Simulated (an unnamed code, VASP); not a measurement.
## SrRe in VASP and in the unnamed code

```
CELL_PARAMETERS angstrom
3.85755 0.00000 0.00000
-1.92878 3.34074 0.00000
0.00000 0.00000 5.53077
ATOMIC_POSITIONS crystal
Sr 0.33333 0.66667 0.50000
Re 0.00000 0.00000 0.00000
```

Alike in both runs: task relaxation of cell and atoms; functional PBE; k mesh 6 × 6 × 4; occupations gaussian, width 0.1 eV; no spin polarisation.

```csv
,VASP,unnamed code
version,VASP 6.6.1,unnamed code
potentials or method,"VASP PAW PBE potentials, release 64 (Sr_sv, Re), cutoff 600 eV","scalar-relativistic, plane waves, PAW"
valence electrons in the cell,17,25
```

|  | VASP | unnamed code | unnamed code less VASP |
| --- | --- | --- | --- |
| gap on the k mesh at the Fermi level, each at its own relaxed structure (eV) | none | none | - |
| relaxed volume (Å³/atom) | 21.27 | 21.18 | -0.095 |
| relaxed cell length with the largest relative difference (Å) | 5.467 | 5.493 | +0.0264 |

A gap of «none» marks a metal or a gap that the smearing closes. VASP's potentials hold 17 valence electrons a cell and the unnamed code's 25, so a difference there can come from the potentials and not from the codes.

Neither program's run includes spin-orbit coupling. Noted on VASP's run: the volume moved by over 15 %.

Time and hardware:

- unnamed code: 45 s of wall time on 1 thread of an Intel Xeon at 2.5 GHz (Skylake/Cascade Lake), started by `dft run input.yaml --threads 1 --pin off --max-ram 2560MiB --backend cpu --events-out ev --progress --plain --runs-dir out`.

Each run was timed once on a shared host, so it is rough. The unnamed code's time covers its whole relaxation, of 9 steps. The unnamed code was a development build.
